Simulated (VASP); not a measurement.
Set up this calculation in VASP 6.6.1, as the native input.

```yaml
Task: single point
Functional: PBE
Potentials_or_basis: VASP PAW PBE potentials, release 64 (P, In_d, Bi_d)
Cutoff: 520 eV
k_mesh: 4 × 4 × 4
Occupations: fermi-dirac, width 0.02 eV
Spin: no spin polarisation
Dipole_correction: no
Further_INCAR_settings: ALGO = Normal; EDIFF = 1e-07; NBANDS = 51
```

The structure of In4BiP3 lies in POSCAR:

```
In4BiP3
1.0
    6.2419925007      0.0000000000      0.0000000000
    0.0000000000      6.2419925007      0.0000000000
    0.0000000000      0.0000000000      6.2419925007
P In Bi
3 4 1
Direct
    0.5000000000      0.0000000000      0.0000000000
    0.0000000000      0.5000000000      0.0000000000
    0.0000000000      0.0000000000      0.5000000000
    0.2350768770      0.7649231230      0.7649231230
    0.7649231230      0.2350768770      0.7649231230
    0.7649231230      0.7649231230      0.2350768770
    0.2350768770      0.2350768770      0.2350768770
    0.5000000000      0.5000000000      0.5000000000
```

One way to write it, as run:

INCAR

```
SYSTEM = In4BiP3
PREC = Accurate
ENCUT = 520
EDIFF = 1E-7
ISMEAR = -1
SIGMA = 0.02
LREAL = .False.
LASPH = .True.
NELM = 80
ALGO = Normal
ISIF = 2
LWAVE = .False.
LCHARG = .True.
GGA = PE
LELF = .True.
LVHAR = .True.
NBANDS = 51
```

KPOINTS

```
Automatic mesh
0
Gamma
  4 4 4
  0 0 0
```

Potentials or basis: VASP PAW PBE potentials, release 64 (P, In_d, Bi_d).

Launch:

```sh
$ cat potpaw_PBE.64/P/POTCAR potpaw_PBE.64/In_d/POTCAR potpaw_PBE.64/Bi_d/POTCAR > POTCAR
$ mpirun -np 1 vasp_std > vasp.out
```

Results of the run:

| Quantity | Value |
| --- | --- |
| Pressure | -1.4 GPa |
| Largest force | 0.038 eV/Å |
| Band gap on the k mesh | zero (filled and empty bands touch) |

Caveat: spin-orbit coupling is left out, which moves the levels of the heavy elements.

Wall time 5.3 min on 1 thread of Intel Xeon 8481C, with other jobs on the host, peak memory 0.37 GiB.
